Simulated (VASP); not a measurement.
# Mn (P6/mmm) in VASP: relaxation of cell and atoms with revPBE

Aim: the relaxation of cell and atoms of Mn with revPBE.

All numbers are computed with VASP 6.6.1; they aren't measurements. Logs are shortened: lines on timing, memory, paths and dates and some standing lists are left out, and cuts for length are marked.

## 1. The cell of the first run

It takes space group P6/mmm (No. 191, hexagonal). Conventional cell: a = 4.049 Å, b = 4.049 Å, c = 2.482 Å, α = 90.00°, β = 90.00°, γ = 120.00°. Within 3.3 Å of Mn (site symmetry 6/mmm) lie 14 Mn at 2.48 to 2.65 Å. Mn (site symmetry -6m2) has 11 Mn at 2.34 to 2.65 Å within 3.1 Å.

This isn't the form of Mn at room conditions, which is a 58-atom cubic cell.

## 2. Relaxation of cell and atoms, revPBE

INCAR reads:

```
  PREC = Accurate
  ENCUT = 600
  EDIFF = 1E-7
  ISMEAR = -1
  SIGMA = 0.1
  LREAL = False
  LASPH = True
  NELM = 60
  ALGO = Normal
  ISIF = 3
  LWAVE = False
  LCHARG = False
  GGA = RE
  IBRION = 2
  NSW = 80
  EDIFFG = -0.01
```

KPOINTS reads:

```
regular mesh
0
Gamma
  9 9 13
```

POSCAR reads:

```
Mn
1.0
    4.0493320461      0.0000000000      0.0000000000
   -2.0246660230      3.5068244202      0.0000000000
    0.0000000000      0.0000000000      2.4822405442
Mn
3
Direct
    0.0000000000      0.0000000000      0.0000000000
    0.3333333333      0.6666666667      0.5000000000
    0.6666666667      0.3333333333      0.5000000000
```

Potentials or basis: VASP PAW PBE potentials, release 64 (Mn_pv).

The run is started by

```
$ cat potpaw_PBE.64/Mn_pv/POTCAR > POTCAR
$ mpirun -np 1 vasp_std > vasp.out
```

OUTCAR:

```text
PREC = Accurate
   ENCUT = 600
   EDIFF = 1E-7
   ISMEAR = -1
   LREAL = False
   LASPH = True
   NELM = 60
   ISIF = 3
   GGA = RE
   IBRION = 2
   NSW = 80
   EDIFFG = -0.01

 ion  position               nearest neighbor table
   1  0.000  0.000  0.000-   2 2.65   3 2.65   2 2.65   3 2.65   2 2.65   2 2.65   3 2.65   3 2.65
                             3 2.65   3 2.65   2 2.65   2 2.65
   2  0.333  0.667  0.500-   3 2.34   3 2.34   3 2.34   1 2.65   1 2.65   1 2.65   1 2.65   1 2.65
                             1 2.65
   3  0.667  0.333  0.500-   2 2.34   2 2.34   2 2.34   1 2.65   1 2.65   1 2.65   1 2.65   1 2.65
                             1 2.65

  LATTYP: Found a hexagonal cell.
 ALAT       =     4.0493320461
 C/A-ratio  =     0.6130000000

  Lattice vectors:

 A1 = (   4.0493320461,   0.0000000000,   0.0000000000)
 A2 = (  -2.0246660230,   3.5068244202,   0.0000000000)
 A3 = (   0.0000000000,   0.0000000000,   2.4822405442)

Analysis of symmetry for initial positions (statically):
=====================================================================
 Subroutine PRICEL returns:
 Original cell was already a primitive cell.

 Routine SETGRP: Setting up the symmetry group for a
 hexagonal supercell.

 Subroutine GETGRP returns: Found 24 space group operations
 (whereof 24 operations were pure point group operations)
 out of a pool of 24 trial point group operations.

The static configuration has the point symmetry D_6h.

Analysis of symmetry for dynamics (positions and initial velocities):
=====================================================================
 Subroutine PRICEL returns:
 Original cell was already a primitive cell.

 Routine SETGRP: Setting up the symmetry group for a
 hexagonal supercell.

 Subroutine GETGRP returns: Found 24 space group operations
 (whereof 24 operations were pure point group operations)
 out of a pool of 24 trial point group operations.

The dynamic configuration has the point symmetry D_6h.

 Subroutine INISYM returns: Found 24 space group operations
 (whereof 24 operations are pure point group operations),
 and found     1 'primitive' translations

----------------------------------------------------------------------------------------

                                     Primitive cell

  volume of cell :      35.2486

  direct lattice vectors                    reciprocal lattice vectors
     4.049332046  0.000000000  0.000000000     0.246954310  0.142579137  0.000000000
    -2.024666023  3.506824420  0.000000000     0.000000000  0.285158274  0.000000000
     0.000000000  0.000000000  2.482240544     0.000000000  0.000000000  0.402861843

  length of vectors
     4.049332046  4.049332046  2.482240544     0.285158274  0.285158274  0.402861843

  position of ions in fractional coordinates (direct lattice)
     0.000000000  0.000000000  0.000000000
     0.333333333  0.666666667  0.500000000
     0.666666667  0.333333333  0.500000000

  ion indices of the primitive-cell ions
   primitive index   ion index
                 1           1
                 2           2
                 3           3

----------------------------------------------------------------------------------------

 KPOINTS: regular mesh

Automatic generation of k-mesh.
 Grid dimensions read from file:
 generate k-points for:    9    9   13

 Generating k-lattice:

  Cartesian coordinates                     Fractional coordinates (reciprocal lattice)
     0.027439368  0.015842126  0.000000000     0.111111111 -0.000000000  0.000000000
     0.000000000  0.031684253  0.000000000     0.000000000  0.111111111  0.000000000
     0.000000000  0.000000000  0.030989373     0.000000000  0.000000000  0.076923077

  Length of vectors
     0.031684253  0.031684253  0.030989373

  Shift w.r.t. Gamma in fractional coordinates (k-lattice)
     0.000000000  0.000000000  0.000000000

 Subroutine IBZKPT returns following result:
 ===========================================

 Found     84 irreducible k-points:

 Following reciprocal coordinates:
            Coordinates               Weight
  0.000000  0.000000  0.000000      1.000000
  0.111111 -0.000000  0.000000      6.000000
  0.222222 -0.000000  0.000000      6.000000
  0.333333  0.000000  0.000000      6.000000
  0.444444 -0.000000  0.000000      6.000000
  0.111111  0.111111  0.000000      6.000000
[... 16 lines left out ...]
  0.333333  0.222222  0.076923     24.000000
  0.333333  0.333333  0.076923      4.000000
 [... further k-points ...]
   k-points           NKPTS =     84   k-points in BZ     NKDIM =     84   number of bands    NBANDS=     23
   number of dos      NEDOS =    301   number of ions     NIONS =      3
   total plane-waves  NPLWV =  20480
   dimension x,y,z NGX =    32 NGY =   32 NGZ =   20
   dimension x,y,z NGXF=    64 NGYF=   64 NGZF=   40
   ions per type =               3
   NGX,Y,Z   is equivalent  to a cutoff of  13.14, 13.14, 13.39 a.u.
   NGXF,Y,Z  is equivalent  to a cutoff of  26.28, 26.28, 26.79 a.u.
 SYSTEM =  unknown system
   PREC   = accura    normal or accurate (medium, high low for compatibility)
   ISTART =      0    job   : 0-new  1-cont  2-samecut
   ICHARG =      2    charge: 1-file 2-atom 10-const
   ISPIN  =      1    spin polarized calculation?
   LNONCOLLINEAR =      F non collinear calculations
   LSORBIT =      F    spin-orbit coupling
   LASPH  =      T    aspherical Exc in radial PAW
   ENCUT  =  600.0 eV  44.10 Ry    6.64 a.u.   8.09  8.09  4.96*2*pi/ulx,y,z
   NELM   =     60;   NELMIN=  2; NELMDL= -5     # of ELM steps
   EDIFF  = 0.1E-06   stopping-criterion for ELM
   LREAL  =      F    real-space projection
   EDIFFG = -.1E-01   stopping-criterion for IOM
   NSW    =     80    number of steps for IOM
   IBRION =      2    ionic relax: 0-MD 1-quasi-New 2-CG
   NFREE  =      1    steps in history (QN), initial steepest desc. (CG)
   ISIF   =      3    stress and relaxation
   ISYM   =      2    0-nonsym 1-usesym 2-fastsym
   POTIM  = 0.5000    time-step for ionic-motion
   TEBEG  =    0.0;   TEEND  =   0.0 temperature during run
   PSTRESS=    0.0 pullay stress
   NELECT =      39.0000    total number of electrons
   NUPDOWN=      -1.0000    fix difference up-down
   EMIN   =  10.00;   EMAX   =-10.00  energy-range for DOS
   EFERMI =   0.00;   METHOD = LEGACY
   ISMEAR =    -1;   SIGMA  =   0.10  broadening in eV -4-tet -1-fermi 0-gaus
   EFERMI_NEDOS =   21; number of points for ismear=-14 and -15
   IALGO  =     38    algorithm
   IMIX   =      4    mixing-type and parameters
     AMIX     =   0.40;   BMIX     =  1.00
     AMIX_MAG =   1.60;   BMIX_MAG =  1.00
  volume/ion in A,a.u.               =      11.75        79.29
  Fermi-wavevector in a.u.,A,eV,Ry     =   1.693230  3.199741 39.008279  2.867028
  Thomas-Fermi vector in A             =   2.774673
   LORBIT       =      0    0 simple, 1 ext, 2 COOP (PROOUT), +10 PAW based schemes
   GGA     = RE    functional components
   LHFCALC =     F    Hartree Fock is set to
   AEXX    =    0.0000 exact exchange contribution
   IVDW    =     0    specifies the selected vdW correction
   LEPSILON=     F    determine dielectric tensor
   LRPA    =     F    only Hartree local field effects (RPA)
 conjugate gradient relaxation of ions
 non-spin polarized calculation
  energy-cutoff  :      600.00
  volume of cell :       35.25
 maximum number of plane-waves:      1192
   NGX = 17   NGY = 17   NGZ =  9

--------------------------------------- Ionic step        1  -------------------------------------------

 number of electron      39.0000012 magnetization

 Free energy of the ion-electron system (eV)
  ---------------------------------------------------
  ext. energy  EPLUGINS =         0.00000000
  ---------------------------------------------------
  free energy    TOTEN  =       -25.32749480 eV

  energy without entropy =      -25.18445376  energy(sigma->0) =      -25.25597428

 E-fermi :   9.3363     XC(G=0): -13.3864

 val. band max:        9.3359968738   @ k =   0.4444   0.1111   0.3846
 cond. band min:       9.3487547378   @ k =   0.4444  -0.0000   0.0769
 fundamental gap:      0.0127578640
 Fermi energy:         9.3362526023

 k-point     1 :       0.0000    0.0000    0.0000
  band No.  band energies     occupation
      1     -38.8601      2.00000
      2     -38.8601      2.00000
      3     -38.6252      2.00000
      4     -38.6252      2.00000
      5     -38.5198      2.00000
      6     -38.3987      2.00000
[... 15 lines left out ...]
     22       9.4421      0.51520
     23       9.4421      0.51520
[... 575 lines left out ...]
      1     -38.9175      2.00000
      2     -38.7228      2.00000
      3     -38.7228      2.00000
      4     -38.4764      2.00000
      5     -38.4764      2.00000
      6     -38.4299      2.00000
[... 15 lines left out ...]
     22      10.3497      0.00008
     23      10.3497      0.00008

 [... further k-points ...]
[... 5 lines left out ...]
  --------------------------------------------------------------------------------------
  -------------------------------------------------------------------------------------
  Total       -3.9220200     -3.9220200     -2.5048397     -0.0000000      0.0000000     -0.0000000
  in kB     -178.2703444   -178.2703444   -113.8542500     -0.0000000      0.0000000     -0.0000000
  external PRESSURE =    -156.7983129 kB  Pullay stress =       0.0000000 kB

 VOLUME and BASIS-vectors are now :
 -----------------------------------------------------------------------------
  energy-cutoff  :      600.00
  volume of cell :       35.25
      direct lattice vectors                 reciprocal lattice vectors
     4.049332046  0.000000000  0.000000000     0.246954310  0.142579137  0.000000000
    -2.024666023  3.506824420  0.000000000     0.000000000  0.285158274  0.000000000
     0.000000000  0.000000000  2.482240544     0.000000000  0.000000000  0.402861843
[... 260 lines left out ...]
 POSITION                                       TOTAL-FORCE (eV/Angst)
 -----------------------------------------------------------------------------------
      1.96485      3.40322      2.46247        -0.000000      0.000000      0.000000
     -0.00000      2.26881      1.23124        -0.000000      0.000000     -0.000000
      1.96485      1.13441      1.23124         0.000000     -0.000000      0.000000
 -----------------------------------------------------------------------------------
    total drift:                               -0.000000      0.000000     -0.000000

  FREE ENERGIE OF THE ION-ELECTRON SYSTEM (eV)
  ---------------------------------------------------
  free  energy   TOTEN  =       -25.4633810124 eV

  energy  without entropy=      -25.3410666287  energy(sigma->0) =      -25.40222382

--------------------------------------- Ionic step        9  -------------------------------------------

 number of electron      38.9999994 magnetization

 Free energy of the ion-electron system (eV)
  ---------------------------------------------------
  ext. energy  EPLUGINS =         0.00000000
  ---------------------------------------------------
  free energy    TOTEN  =       -25.46349620 eV

  energy without entropy =      -25.34160650  energy(sigma->0) =      -25.40255135

 E-fermi :  10.2608     XC(G=0): -13.8003

 val. band max:       10.2584080057   @ k =   0.4444   0.1111   0.0769
 cond. band min:      10.2613622646   @ k =   0.4444   0.1111   0.0000
 fundamental gap:      0.0029542589
 Fermi energy:        10.2607721038

 k-point     1 :       0.0000    0.0000    0.0000
  band No.  band energies     occupation
      1     -38.0149      2.00000
      2     -38.0149      2.00000
      3     -37.7019      2.00000
      4     -37.7019      2.00000
      5     -37.5961      2.00000
      6     -37.4252      2.00000
[... 15 lines left out ...]
     22      10.2758      0.92498
     23      10.2758      0.92498
[... 575 lines left out ...]
      1     -38.0936      2.00000
      2     -37.8330      2.00000
      3     -37.8330      2.00000
      4     -37.5234      2.00000
      5     -37.5234      2.00000
      6     -37.4531      2.00000
[... 15 lines left out ...]
     22      11.4225      0.00002
     23      11.4225      0.00002

 [... further k-points ...]
[... 5 lines left out ...]
  --------------------------------------------------------------------------------------
  -------------------------------------------------------------------------------------
  Total        0.0031324      0.0031324      0.0018028      0.0000000     -0.0000000      0.0000000
  in kB        0.1527109      0.1527109      0.0878877      0.0000000     -0.0000000      0.0000000
  external PRESSURE =       0.1311032 kB  Pullay stress =       0.0000000 kB

 VOLUME and BASIS-vectors are now :
 -----------------------------------------------------------------------------
  energy-cutoff  :      600.00
  volume of cell :       32.86
      direct lattice vectors                 reciprocal lattice vectors
     3.926731389 -0.000000000 -0.000000000     0.254664733  0.147030752 -0.000000000
    -1.963365694  3.400649136  0.000000000     0.000000000  0.294061504 -0.000000000
    -0.000000000  0.000000000  2.461099661     0.000000000 -0.000000000  0.406322432

 POSITION                                       TOTAL-FORCE (eV/Angst)
 -----------------------------------------------------------------------------------
      0.00000      0.00000      0.00000         0.000000     -0.000000      0.000000
     -0.00000      2.26710      1.23055         0.000000     -0.000000      0.000000
      1.96337      1.13355      1.23055        -0.000000      0.000000      0.000000
 -----------------------------------------------------------------------------------
    total drift:                               -0.000000      0.000000      0.000000

  FREE ENERGIE OF THE ION-ELECTRON SYSTEM (eV)
  ---------------------------------------------------
  free  energy   TOTEN  =       -25.4634962020 eV

  energy  without entropy=      -25.3416065035  energy(sigma->0) =      -25.40255135

 reached required accuracy - stopping structural energy minimisation
```

Wall time 8.4 min (1 thread of Intel Xeon 8259CL, shared host); peak memory 0.21 GiB.

What came out:

- Free energy: -25.4635 eV
- Relaxed volume: 10.95 Å³/atom
- Relaxed cell: a = 3.927 Å, b = 3.927 Å, c = 2.461 Å, α = 90.00°, β = 90.00°, γ = 120.00°
- Space group after relaxing (to 0.1 Å): P6/mmm (No. 191)
- Energy gained by relaxing: 45.3 meV/atom
- Ionic steps: 9
- Pressure after relaxing: 0.0 GPa
- Band gap on the k mesh: zero (an odd number of electrons rules out a gap without spin polarisation)

The path:
| step | energy change (eV) | largest force (eV/Å) | pressure (GPa) | volume (Å³) |
| --- | --- | --- | --- | --- |
| 1 | 0.0000 | 0.0000 | -15.68 | 35.25 |
| 2 | 0.1635 | 0.0000 | 33.20 | 29.70 |
| 3 | -0.1326 | 0.0000 | -0.13 | 32.87 |
| 4 | -0.1327 | 0.0000 | 0.29 | 32.82 |
| 5 | -0.1327 | 0.0000 | 0.67 | 32.77 |
| 6 | -0.1359 | 0.0000 | 0.43 | 32.81 |
| 7 | -0.1359 | 0.0000 | 0.42 | 32.81 |
| 8 | -0.1359 | 0.0000 | -0.53 | 32.93 |
| 9 | -0.1360 | 0.0000 | 0.01 | 32.86 |

Final structure:
```cif
data_structure
_symmetry_space_group_name_H-M 'P 1'
_symmetry_Int_Tables_number 1
_cell_length_a 3.9267
_cell_length_b 3.9267
_cell_length_c 2.4611
_cell_angle_alpha 90.000
_cell_angle_beta 90.000
_cell_angle_gamma 120.000
_cell_volume 32.86
loop_
_atom_site_label
_atom_site_type_symbol
_atom_site_fract_x
_atom_site_fract_y
_atom_site_fract_z
_atom_site_occupancy
Mn1 Mn 0.00000 0.00000 0.00000 1
Mn2 Mn 0.33333 0.66667 0.50000 1
Mn3 Mn 0.66667 0.33333 0.50000 1
```

Caveat: the PAW data sets were made with another functional, which shifts forces and pressure a little; the run has no spin polarisation. Spin polarisation is off, so any magnetic state and its effect on volume and gap are missing.
